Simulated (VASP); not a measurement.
# SmH3 (Im-3m) in VASP: single point with PBE

Aim: the single point of SmH3 with PBE.

All numbers are computed with VASP 6.6.1; they aren't measurements. Logs are shortened: lines on timing, memory, paths and dates and some standing lists are left out, and cuts for length are marked.

## (1) The cell of the first run

The structure is cubic, space group Im-3m (No. 229). The conventional cell has a = 4.443 Å, b = 4.443 Å, c = 4.443 Å, α = 90.00°, β = 90.00°, γ = 90.00°. Sm (site symmetry m-3m) has 6 H at 2.22 Å within 2.9 Å. Within 2.9 Å of H (site symmetry 4/mmm) lie 2 Sm at 2.22 Å and 4 H at 2.22 Å.

The cell was generated, and may not be a known phase.

## (2) Single point, PBE

File INCAR:

```
SYSTEM = SmH3
  PREC = Accurate
  ENCUT = 600
  EDIFF = 1E-6
  ISMEAR = 0
  SIGMA = 0.1
  LREAL = .False.
  LASPH = .True.
  NELM = 200
  ALGO = Normal
  ISIF = 2
  LWAVE = .False.
  LCHARG = .False.
  GGA = PE
  NBANDS = 18
  GGA_COMPAT = .False.
  LMAXMIX = 6
```

File KPOINTS:

```
regular mesh
0
Gamma
  14 14 14
  0 0 0
```

File POSCAR:

```
SmH3
1.0
   -2.2215789677      2.2215789677      2.2215789677
    2.2215789677     -2.2215789677      2.2215789677
    2.2215789677      2.2215789677     -2.2215789677
Sm H
1 3
Direct
    0.0000000000      0.0000000000      0.0000000000
    0.0000000000      0.5000000000      0.5000000000
    0.5000000000      0.0000000000      0.5000000000
    0.5000000000      0.5000000000      0.0000000000
```

Potentials or basis: VASP PAW PBE potentials, release 64 (Sm, H).

Launch:

```bash
$ cat potpaw_PBE.64/Sm/POTCAR potpaw_PBE.64/H/POTCAR > POTCAR
$ mpirun -np 1 vasp_std > vasp.out
```

OUTCAR:

```text
SYSTEM = SmH3
   PREC = Accurate
   ENCUT = 600
   EDIFF = 1E-6
   ISMEAR = 0
   LREAL = .False.
   LASPH = .True.
   NELM = 200
   ISIF = 2
   GGA = PE

 ion  position               nearest neighbor table
   1  0.000  0.000  0.000-   2 2.22   3 2.22   4 2.22   2 2.22   3 2.22   4 2.22
   2  0.000  0.500  0.500-   1 2.22   1 2.22
   3  0.500  0.000  0.500-   1 2.22   1 2.22
   4  0.500  0.500  0.000-   1 2.22   1 2.22

  LATTYP: Found a body centered cubic cell.
 ALAT       =     4.4431579354

  Lattice vectors:

 A1 = (  -2.2215789677,   2.2215789677,   2.2215789677)
 A2 = (   2.2215789677,  -2.2215789677,   2.2215789677)
 A3 = (   2.2215789677,   2.2215789677,  -2.2215789677)

Analysis of symmetry for initial positions (statically):
=====================================================================
 Subroutine PRICEL returns:
 Original cell was already a primitive cell.

 Routine SETGRP: Setting up the symmetry group for a
 body centered cubic supercell.

 Subroutine GETGRP returns: Found 48 space group operations
 (whereof 48 operations were pure point group operations)
 out of a pool of 48 trial point group operations.

The static configuration has the point symmetry O_h .

Analysis of symmetry for dynamics (positions and initial velocities):
=====================================================================
 Subroutine PRICEL returns:
 Original cell was already a primitive cell.

 Routine SETGRP: Setting up the symmetry group for a
 body centered cubic supercell.

 Subroutine GETGRP returns: Found 48 space group operations
 (whereof 48 operations were pure point group operations)
 out of a pool of 48 trial point group operations.

The dynamic configuration has the point symmetry O_h .

 Subroutine INISYM returns: Found 48 space group operations
 (whereof 48 operations are pure point group operations),
 and found     1 'primitive' translations

----------------------------------------------------------------------------------------

                                     Primitive cell

  volume of cell :      43.8576

  direct lattice vectors                    reciprocal lattice vectors
    -2.221578968  2.221578968  2.221578968     0.000000000  0.225065148  0.225065148
     2.221578968 -2.221578968  2.221578968     0.225065148  0.000000000  0.225065148
     2.221578968  2.221578968 -2.221578968     0.225065148  0.225065148  0.000000000

  length of vectors
[... 86 lines left out ...]
   EDIFF  = 0.1E-05   stopping-criterion for ELM
   LREAL  =      F    real-space projection
   EDIFFG = 0.1E-04   stopping-criterion for IOM
   NSW    =      0    number of steps for IOM
   IBRION =     -1    ionic relax: 0-MD 1-quasi-New 2-CG
   NFREE  =      0    steps in history (QN), initial steepest desc. (CG)
   ISIF   =      2    stress and relaxation
   ISYM   =      2    0-nonsym 1-usesym 2-fastsym
   POTIM  = 0.5000    time-step for ionic-motion
   TEBEG  =    0.0;   TEEND  =   0.0 temperature during run
   PSTRESS=    0.0 pullay stress
   NELECT =      19.0000    total number of electrons
   NUPDOWN=      -1.0000    fix difference up-down
   EMIN   =  10.00;   EMAX   =-10.00  energy-range for DOS
   EFERMI =   0.00;   METHOD = LEGACY
   ISMEAR =     0;   SIGMA  =   0.10  broadening in eV -4-tet -1-fermi 0-gaus
   EFERMI_NEDOS =   21; number of points for ismear=-14 and -15
   IALGO  =     38    algorithm
   IMIX   =      4    mixing-type and parameters
     AMIX     =   0.40;   BMIX     =  1.00
     AMIX_MAG =   1.60;   BMIX_MAG =  1.00
  volume/ion in A,a.u.               =      10.96        73.99
  Fermi-wavevector in a.u.,A,eV,Ry     =   1.238733  2.340865 20.877579  1.534459
  Thomas-Fermi vector in A             =   2.373246
   LORBIT       =      0    0 simple, 1 ext, 2 COOP (PROOUT), +10 PAW based schemes
   GGA     = PE    functional components
   LHFCALC =     F    Hartree Fock is set to
   AEXX    =    0.0000 exact exchange contribution
   IVDW    =     0    specifies the selected vdW correction
   LEPSILON=     F    determine dielectric tensor
   LRPA    =     F    only Hartree local field effects (RPA)
 non-spin polarized calculation
 Gauss-broadening in eV      SIGMA  =   0.10
  energy-cutoff  :      600.00
  volume of cell :       43.86
 maximum number of plane-waves:      1484
   NGX = 15   NGY = 15   NGZ = 15

 number of electron      18.9999994 magnetization

 Free energy of the ion-electron system (eV)
  ---------------------------------------------------
  ext. energy  EPLUGINS =         0.00000000
  ---------------------------------------------------
  free energy    TOTEN  =       -15.01989486 eV

  energy without entropy =      -14.90949829  energy(sigma->0) =      -14.96469658

 E-fermi :   2.3287     XC(G=0):  -9.8868

 val. band max:        2.3275904019   @ k =   0.2857   0.0000   0.0000
 cond. band min:       2.3294093954   @ k =   0.3571   0.0000   0.0000
 fundamental gap:      0.0018189935
 Fermi energy:         2.3287442814

 k-point     1 :       0.0000    0.0000    0.0000
  band No.  band energies     occupation
      1     -37.2109      2.00000
      2     -16.7124      2.00000
      3     -16.7124      2.00000
      4     -16.7124      2.00000
      5      -5.1262      2.00000
      6       0.7213      2.00000
[... 481 lines left out ...]
      5      -1.5294      2.00000
      6      -1.4988      2.00000
[... 10 lines left out ...]
     17       6.1434      0.00000
     18       8.2271      0.00000

 [... further k-points ...]

------------------------ aborting loop because EDIFF is reached ----------------------------------------

  FORCE on cell =-STRESS in cart. coord.  units (eV):
  Direction    XX          YY          ZZ          XY          YZ          ZX
  --------------------------------------------------------------------------------------
  -------------------------------------------------------------------------------------
  Total       -0.8140990     -0.8140990     -0.8140990      0.0000000      0.0000000      0.0000000
  in kB      -29.7401095    -29.7401095    -29.7401095      0.0000000      0.0000000      0.0000000
  external PRESSURE =     -29.7401095 kB  Pullay stress =       0.0000000 kB

 VOLUME and BASIS-vectors are now :
 -----------------------------------------------------------------------------
  energy-cutoff  :      600.00
  volume of cell :       43.86
      direct lattice vectors                 reciprocal lattice vectors
    -2.221578968  2.221578968  2.221578968     0.000000000  0.225065148  0.225065148
     2.221578968 -2.221578968  2.221578968     0.225065148  0.000000000  0.225065148
     2.221578968  2.221578968 -2.221578968     0.225065148  0.225065148  0.000000000

 POSITION                                       TOTAL-FORCE (eV/Angst)
 -----------------------------------------------------------------------------------
      0.00000      0.00000      0.00000        -0.000000     -0.000000      0.000000
      2.22158      0.00000      0.00000        -0.000000     -0.000000     -0.000000
      0.00000      2.22158      0.00000        -0.000000      0.000000     -0.000000
      0.00000      0.00000      2.22158         0.000000      0.000000      0.000000
 -----------------------------------------------------------------------------------
    total drift:                               -0.000000      0.000000      0.000000

  FREE ENERGIE OF THE ION-ELECTRON SYSTEM (eV)
  ---------------------------------------------------
  free  energy   TOTEN  =       -15.0198948562 eV

  energy  without entropy=      -14.9094982945  energy(sigma->0) =      -14.96469658
```

Run time: 2.6 min. Hardware: 1 thread of Intel Xeon (Emerald Rapids), shared host; peak memory 0.27 GiB.

What came out:

| Property | Result |
| --- | --- |
| Free energy | -15.0199 eV |
| Pressure | -3.0 GPa |
| Band gap on the k mesh | zero (an odd number of electrons rules out a gap without spin polarisation) |

Caveat: spin-orbit coupling is left out, which moves the levels of the heavy elements; an odd number of electrons without spin polarisation forces a metal; a magnetic or distorted state may lie lower; semilocal functionals describe open f shells poorly, which spoils levels, moments and volumes. Spin polarisation is off, so any magnetic state and its effect on volume and gap are missing.
